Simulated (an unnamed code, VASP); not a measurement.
**One calculation of ZrSiBO4, two programs**

The input POSCAR:

```
ZrSiBO4
1.0
    0.0000000000      4.5570930000      0.0000000000
    4.5570930000      0.0000000000      0.0000000000
    2.2785460000      2.2785460000     -3.5268770000
Zr B O Si
1 1 4 1
Direct
    0.5000000000      0.5000000000      0.0000000000
    0.7500000000      0.2500000000      0.5000000000
    0.2830000000      0.3984000000      0.7430000000
    0.6016000000      0.0260000000      0.2570000000
    0.9740000000      0.8586000000      0.7430000000
    0.1414000000      0.7170000000      0.2570000000
    0.0000000000      0.0000000000      0.0000000000
```

File INCAR.step1:

```
PREC = Accurate ; ENCUT = 660
ISMEAR = -1 ; SIGMA = 0.1
LREAL = False ; LASPH = True
NELM = 120 ; NBANDS = 30
GGA = PE ; ALGO = Normal
EDIFF = 1E-5 ; LWAVE = True
LCHARG = False ; GGA_COMPAT = False
```

INCAR.step2

```
PREC = Accurate ; ENCUT = 660
EDIFF = 1E-6 ; ISMEAR = -1
SIGMA = 0.1 ; LREAL = False
LASPH = True ; NELM = 120
ALGO = Normal ; ISIF = 2
LWAVE = False ; LCHARG = False
METAGGA = R2SCAN ; LMIXTAU = True
NBANDS = 30 ; ISTART = 1
GGA_COMPAT = False
```

The input KPOINTS:

```
regular mesh
0
Gamma
  7 7 7
```

Input for the unnamed code:

```yaml
crystal:
  lattice:
    - [0.0, 4.557093, 0.0]
    - [4.557093, 0.0, 0.0]
    - [2.278546, 2.278546, -3.526877]
  atoms:
    - { symbol: Zr, position: [0.5, 0.5, 0.0] }
    - { symbol: B, position: [0.75, 0.25, 0.5] }
    - { symbol: O, position: [0.283, 0.3984, 0.743] }
    - { symbol: O, position: [0.6016, 0.026, 0.257] }
    - { symbol: O, position: [0.974, 0.8586, 0.743] }
    - { symbol: O, position: [0.1414, 0.717, 0.257] }
    - { symbol: Si, position: [0.0, 0.0, 0.0] }
  symmetry: { tolerance: 0.0003 }
kpoints:
  mp_grid: { grid: [7, 7, 7], shift: [0, 0, 0] }
  band_path:
    path:
      - [0.0, 0.0, 0.0]
      - [0.5, -0.5, 0.0]
      - [0.5, -0.5, 0.25]
      - [0.0, -0.5, 0.0]
      - [0.0, 0.0, 0.0]
      - [0.0, 0.0, 0.5]
      - [0.0, -0.2913083, 0.35434585]
      - [0.0, -0.7086917, -0.35434585]
      - [0.0, 0.0, 0.0]
      - [0.5, -0.5, 0.0]
      - [0.2913083, -0.7086917, -0.2086917]
    npoints: 6
magnetization:
  spin_polarized: false
scf:
  occupations: { method: fermi_dirac }
  lower_state_search: "off"
  max_iter: 200
hamiltonian:
  pseudopotentials: { kind: paw }
  xc: r2scan
basis:
  ecutwfc: 500
  fft_grid_basis: typed
output:
  forces: true
  stress: true
  eigenvalues: true
  bader: true
  populations: true
  elf: true
  write_potential: true
  volumetric_format: npy
  dos:
    e_range: [-12, 8]
    de: 0.05
    projected: { site_lists: { B: [B], O: [O], Si: [Si], Zr: [Zr] } }
checkpoint:
  read: saved_state
```

Alike in both runs: task single point; functional r2SCAN; k mesh 7 × 7 × 7; no spin polarisation.

|  | VASP | unnamed code |
| --- | --- | --- |
| version | VASP 6.6.1 | unnamed code |
| potentials or method | VASP PAW PBE potentials, release 64 (Zr_sv, B, O, Si) | PAW plane waves |
| plane-wave cutoff (eV) | 660 | 500 |
| occupations | fermi-dirac, width 0.1 eV | fermi-dirac |
| valence electrons in the cell | 43 | 43 |

|  | VASP | unnamed code | unnamed code less VASP |
| --- | --- | --- | --- |
| pressure (GPa) | 4.2 | 4.1 | -0.06 |
| traceless stress, the component that is largest in VASP (GPa) | -0.63 | -0.44 | +0.198 |
| rms of the force components (eV/Å) | 1.047 | 1.064 | +0.0163 |

VASP's potentials were made for PBE, not for r2SCAN. Atom by atom the forces differ by 0.019 eV/Å (rms over components).
